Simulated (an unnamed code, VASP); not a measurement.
# Two plane-wave programs on PbO2

```xyz
6
Lattice="4.9378 0.0000 0.0000 0.0000 4.9378 0.0000 0.0000 0.0000 3.3931" Properties=species:S:1:pos:R:3 pbc="T T T"
Pb    0.0000    0.0000    0.0000
Pb    2.4689    2.4689    1.6965
O     1.5177    1.5177    0.0000
O     0.9512    3.9866    1.6965
O     3.4200    3.4200    0.0000
O     3.9866    0.9512    1.6965
```

Alike in both runs: functional LDA; k mesh 7 × 7 × 9; occupations fermi-dirac, width 0.1 eV; no spin polarisation.

The unnamed code relaxed the structure, and its values are those at the end. VASP's run is a single point on that final structure, the one shown.

|  | VASP | unnamed code |
| --- | --- | --- |
| version | VASP 6.6.1 | unnamed code |
| potentials or method | VASP PAW LDA potentials, release 64 (Pb_d, O), cutoff 520 eV | PAW plane waves |
| valence electrons in the cell | 52 | 52 |

```csv
,VASP,unnamed code,unnamed code less VASP
gap on the k mesh at the Fermi level (eV),none,none,-
pressure (GPa),0.4,0.0,-0.35
rms of the force components (eV/Å),0.005,0.000,-0.0048
```

LDA's correlation is that of Perdew and Zunger in VASP and of Perdew and Wang (1992) in the unnamed code. A gap of «none» marks a metal or a gap that the smearing closes.

Spin-orbit coupling is off throughout.

Cost of the runs:

- unnamed code: 20 s of wall time on 2 threads of an Intel Xeon Platinum 8488C (Sapphire Rapids), started by `dft run input.yaml --threads 2 --pin off --max-ram 5632MiB --backend cpu --events-out ev --progress --plain --runs-dir out`.

Each run was timed once on a host shared with other jobs, which can slow it. The unnamed code's time covers its whole relaxation, of 8 steps. The unnamed code was a development build.
